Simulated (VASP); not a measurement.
# Zn (P6_3/mmc) in VASP: single point with PBEsol

Aim: the single point of Zn with PBEsol.

All numbers are computed with VASP 6.6.1; they aren't measurements. Logs are shortened: lines on timing, memory, paths and dates and some standing lists are left out, and cuts for length are marked.

## 1. The cell of the first run

It takes space group P6_3/mmc (No. 194, hexagonal). The conventional cell has a = 2.593 Å, b = 2.593 Å, c = 4.894 Å, α = 90.00°, β = 90.00°, γ = 120.00°. Zn (site symmetry -6m2) has 12 Zn at 2.59 to 2.87 Å within 3.4 Å.

## 2. Single point, PBEsol

INCAR reads:

```
SYSTEM = Zn
PREC = Accurate
ENCUT = 500
EDIFF = 1E-6
ISMEAR = 0
SIGMA = 0.1
LREAL = .FALSE.
LASPH = .TRUE.
NELM = 120
ALGO = Normal
ISIF = 2
LWAVE = .FALSE.
LCHARG = .FALSE.
GGA = PS
NBANDS = 19
GGA_COMPAT = .FALSE.
```

KPOINTS reads:

```
Automatic mesh
0
G
  18 18 8
  0 0 0
```

POSCAR reads:

```
Zn
1.0
    2.5930968848      0.0000000000      0.0000000000
   -1.2965484424      2.2456877767      0.0000000000
    0.0000000000      0.0000000000      4.8937320431
Zn
2
Direct
    0.3333333333      0.6666666667      0.2500000000
    0.6666666667      0.3333333333      0.7500000000
```

Potentials or basis: VASP PAW PBE potentials, release 64 (Zn).

Run with:

```console
$ cat potpaw_PBE.64/Zn/POTCAR > POTCAR
$ mpirun -np 1 vasp_std > vasp.out
```

OUTCAR:

```text
SYSTEM = Zn
   PREC = Accurate
   ENCUT = 500
   EDIFF = 1E-6
   ISMEAR = 0
   LREAL = .FALSE.
   LASPH = .TRUE.
   NELM = 120
   ISIF = 2
   GGA = PS

 ion  position               nearest neighbor table
   1  0.333  0.667  0.250-   2 2.87   2 2.87   2 2.87   2 2.87   2 2.87   2 2.87
   2  0.667  0.333  0.750-   1 2.87   1 2.87   1 2.87   1 2.87   1 2.87   1 2.87

  LATTYP: Found a hexagonal cell.
 ALAT       =     2.5930968848
 C/A-ratio  =     1.8872152721

  Lattice vectors:

 A1 = (   2.5930968848,   0.0000000000,   0.0000000000)
 A2 = (  -1.2965484424,   2.2456877767,   0.0000000000)
 A3 = (   0.0000000000,   0.0000000000,   4.8937320431)

Analysis of symmetry for initial positions (statically):
=====================================================================
 Subroutine PRICEL returns:
 Original cell was already a primitive cell.

 Routine SETGRP: Setting up the symmetry group for a
 hexagonal supercell.

 Subroutine GETGRP returns: Found 24 space group operations
 (whereof 12 operations were pure point group operations)
 out of a pool of 24 trial point group operations.

The static configuration has the point symmetry D_3d.
 The point group associated with its full space group is D_6h.

Analysis of symmetry for dynamics (positions and initial velocities):
=====================================================================
 Subroutine PRICEL returns:
 Original cell was already a primitive cell.

 Routine SETGRP: Setting up the symmetry group for a
 hexagonal supercell.

 Subroutine GETGRP returns: Found 24 space group operations
 (whereof 12 operations were pure point group operations)
 out of a pool of 24 trial point group operations.

The dynamic configuration has the point symmetry D_3d.
 The point group associated with its full space group is D_6h.

 Subroutine INISYM returns: Found 24 space group operations
 (whereof 12 operations are pure point group operations),
 and found     1 'primitive' translations

----------------------------------------------------------------------------------------

                                     Primitive cell

  volume of cell :      28.4976

  direct lattice vectors                    reciprocal lattice vectors
     2.593096885  0.000000000  0.000000000     0.385639274  0.222648939  0.000000000
    -1.296548442  2.245687777  0.000000000     0.000000000  0.445297877  0.000000000
[... 76 lines left out ...]
   PREC   = accura    normal or accurate (medium, high low for compatibility)
   ISTART =      0    job   : 0-new  1-cont  2-samecut
   ICHARG =      2    charge: 1-file 2-atom 10-const
   ISPIN  =      1    spin polarized calculation?
   LNONCOLLINEAR =      F non collinear calculations
   LSORBIT =      F    spin-orbit coupling
   LASPH  =      T    aspherical Exc in radial PAW
   ENCUT  =  500.0 eV  36.75 Ry    6.06 a.u.   4.73  4.73  8.92*2*pi/ulx,y,z
   NELM   =    120;   NELMIN=  2; NELMDL= -5     # of ELM steps
   EDIFF  = 0.1E-05   stopping-criterion for ELM
   LREAL  =      F    real-space projection
   EDIFFG = 0.1E-04   stopping-criterion for IOM
   NSW    =      0    number of steps for IOM
   IBRION =     -1    ionic relax: 0-MD 1-quasi-New 2-CG
   NFREE  =      0    steps in history (QN), initial steepest desc. (CG)
   ISIF   =      2    stress and relaxation
   ISYM   =      2    0-nonsym 1-usesym 2-fastsym
   POTIM  = 0.5000    time-step for ionic-motion
   TEBEG  =    0.0;   TEEND  =   0.0 temperature during run
   PSTRESS=    0.0 pullay stress
   NELECT =      24.0000    total number of electrons
   NUPDOWN=      -1.0000    fix difference up-down
   EMIN   =  10.00;   EMAX   =-10.00  energy-range for DOS
   EFERMI =   0.00;   METHOD = LEGACY
   ISMEAR =     0;   SIGMA  =   0.10  broadening in eV -4-tet -1-fermi 0-gaus
   EFERMI_NEDOS =   21; number of points for ismear=-14 and -15
   IALGO  =     38    algorithm
   IMIX   =      4    mixing-type and parameters
     AMIX     =   0.40;   BMIX     =  1.00
     AMIX_MAG =   1.60;   BMIX_MAG =  1.00
  volume/ion in A,a.u.               =      14.25        96.16
  Fermi-wavevector in a.u.,A,eV,Ry     =   1.545999  2.921514 32.519451  2.390112
  Thomas-Fermi vector in A             =   2.651298
   LORBIT       =      0    0 simple, 1 ext, 2 COOP (PROOUT), +10 PAW based schemes
   GGA     = PS    functional components
   LHFCALC =     F    Hartree Fock is set to
   AEXX    =    0.0000 exact exchange contribution
   IVDW    =     0    specifies the selected vdW correction
   LEPSILON=     F    determine dielectric tensor
   LRPA    =     F    only Hartree local field effects (RPA)
 non-spin polarized calculation
 Gauss-broadening in eV      SIGMA  =   0.10
  energy-cutoff  :      500.00
  volume of cell :       28.50
 maximum number of plane-waves:       740
 NGX is ok and might be reduce to    20
   NGX =  9   NGY =  9   NGZ = 17

 number of electron      24.0000008 magnetization

 Free energy of the ion-electron system (eV)
  ---------------------------------------------------
  ext. energy  EPLUGINS =         0.00000000
  ---------------------------------------------------
  free energy    TOTEN  =        -3.17191416 eV

  energy without entropy =       -3.16963126  energy(sigma->0) =       -3.17077271

 E-fermi :   3.5389     XC(G=0): -12.0442

 val. band max:        3.5181912175   @ k =   0.2222   0.0556   0.1250
 cond. band min:       3.5583560822   @ k =   0.3333   0.2222   0.2500
 fundamental gap:      0.0401648647
 Fermi energy:         3.5388745865

 k-point     1 :       0.0000    0.0000    0.0000
  band No.  band energies     occupation
      1      -7.5398      2.00000
      2      -5.5314      2.00000
      3      -4.7084      2.00000
      4      -4.4278      2.00000
      5      -4.4278      2.00000
      6      -4.3748      2.00000
[... 505 lines left out ...]
      6      -4.2654      2.00000
[... 11 lines left out ...]
     18      17.0906      0.00000
     19      18.3231      0.00000

 [... further k-points ...]
[... 5 lines left out ...]
  --------------------------------------------------------------------------------------
  -------------------------------------------------------------------------------------
  Total        0.0959535      0.0959535      0.0499825      0.0000000      0.0000000      0.0000000
  in kB        5.3946483      5.3946483      2.8100875      0.0000000      0.0000000      0.0000000
  external PRESSURE =       4.5331280 kB  Pullay stress =       0.0000000 kB

 VOLUME and BASIS-vectors are now :
 -----------------------------------------------------------------------------
  energy-cutoff  :      500.00
  volume of cell :       28.50
      direct lattice vectors                 reciprocal lattice vectors
     2.593096885  0.000000000  0.000000000     0.385639274  0.222648939  0.000000000
    -1.296548442  2.245687777  0.000000000     0.000000000  0.445297877  0.000000000
     0.000000000  0.000000000  4.893732043     0.000000000  0.000000000  0.204343023

 POSITION                                       TOTAL-FORCE (eV/Angst)
 -----------------------------------------------------------------------------------
     -0.00000      1.49713      1.22343         0.000000     -0.000000      0.000000
      1.29655      0.74856      3.67030        -0.000000      0.000000      0.000000
 -----------------------------------------------------------------------------------
    total drift:                               -0.000000      0.000000      0.000000

  FREE ENERGIE OF THE ION-ELECTRON SYSTEM (eV)
  ---------------------------------------------------
  free  energy   TOTEN  =        -3.1719141552 eV

  energy  without entropy=       -3.1696312650  energy(sigma->0) =       -3.17077271
```

OSZICAR:

```text
N       E                     dE             d eps       ncg     rms          rms(c)
DAV:   1     0.109160430519E+03    0.10916E+03   -0.12061E+04  7366   0.198E+03
DAV:   2     0.139437545847E+01   -0.10777E+03   -0.10381E+03  7072   0.290E+02
DAV:   3    -0.347934066265E+01   -0.48737E+01   -0.48545E+01  7873   0.684E+01
DAV:   4    -0.350640605866E+01   -0.27065E-01   -0.27059E-01  7668   0.522E+00
DAV:   5    -0.350643841042E+01   -0.32352E-04   -0.32351E-04  7735   0.163E-01    0.480E+00
DAV:   6    -0.319535183649E+01    0.31109E+00   -0.11953E+00  7826   0.239E+01    0.338E+00
DAV:   7    -0.317959710202E+01    0.15755E-01   -0.43830E-02  8995   0.366E+00    0.175E+00
DAV:   8    -0.317195094373E+01    0.76462E-02   -0.21004E-03  9582   0.680E-01    0.568E-02
DAV:   9    -0.317191005491E+01    0.40889E-04   -0.25347E-04  9606   0.209E-01    0.335E-02
DAV:  10    -0.317191432494E+01   -0.42700E-05   -0.20270E-05  7379   0.387E-02    0.290E-03
DAV:  11    -0.317191415519E+01    0.16975E-06   -0.61743E-07  4374   0.126E-02
   1 F= -.31719142E+01 E0= -.31707727E+01  d E =-.228289E-02
```

stdout:

```text
POSCAR found type information on POSCAR Zn
 POSCAR found :  1 types and       2 ions
 scaLAPACK will be used
 -----------------------------------------------------------------------------
|                                                                             |
|                                                                             |
|     You enforced a specific xc type in the INCAR file but a different       |
|     I HOPE YOU KNOW WHAT YOU ARE DOING!                                     |
|                                                                             |
 -----------------------------------------------------------------------------

 LDA part: xc-table for (Slater+PW92), standard interpolation
 POSCAR, INCAR and KPOINTS ok, starting setup
 FFT: planning ... GRIDC
 FFT: planning ... GRID_SOFT
 FFT: planning ... GRID
 WAVECAR not read
 entering main loop
```

Wall time 27 s (1 thread of Intel Xeon 6975P-C (Granite Rapids), shared host); peak memory 0.19 GiB.

Results:

| Item | Value |
| --- | --- |
| Free energy | -3.1719 eV |
| Pressure | 0.5 GPa |
| Band gap on the k mesh | zero (band 12 reaches 5.14 eV, above the bottom of band 13 at 0.24 eV) |

Stress tensor (GPa, compression positive):
```
0.54 0.00 0.00
0.00 0.54 0.00
0.00 0.00 0.28
```

Levels at points of the mesh, in eV from the Fermi level:
```tsv
k point	band 8	band 9	band 10	band 11	band 12	band 13	band 14	band 15	band 16	band 17
(0.00, 0.00, 0.00)	-7.51	-7.51	-7.29	-7.29	-4.19	-3.30	13.51	17.34	18.51	18.51
(0.50, 0.00, 0.00)	-7.32	-7.08	-7.06	-3.13	-2.25	2.55	3.48	4.28	5.71	10.66
(0.00, 0.00, 0.50)	-7.96	-7.38	-7.38	-7.38	-7.38	4.34	4.34	19.85	19.85	19.85
(0.50, 0.00, 0.50)	-7.33	-7.07	-7.07	-2.18	-2.18	0.21	0.21	10.21	10.21	12.53
```

Caveat: the PAW data sets were made with another functional, which shifts forces and pressure a little.
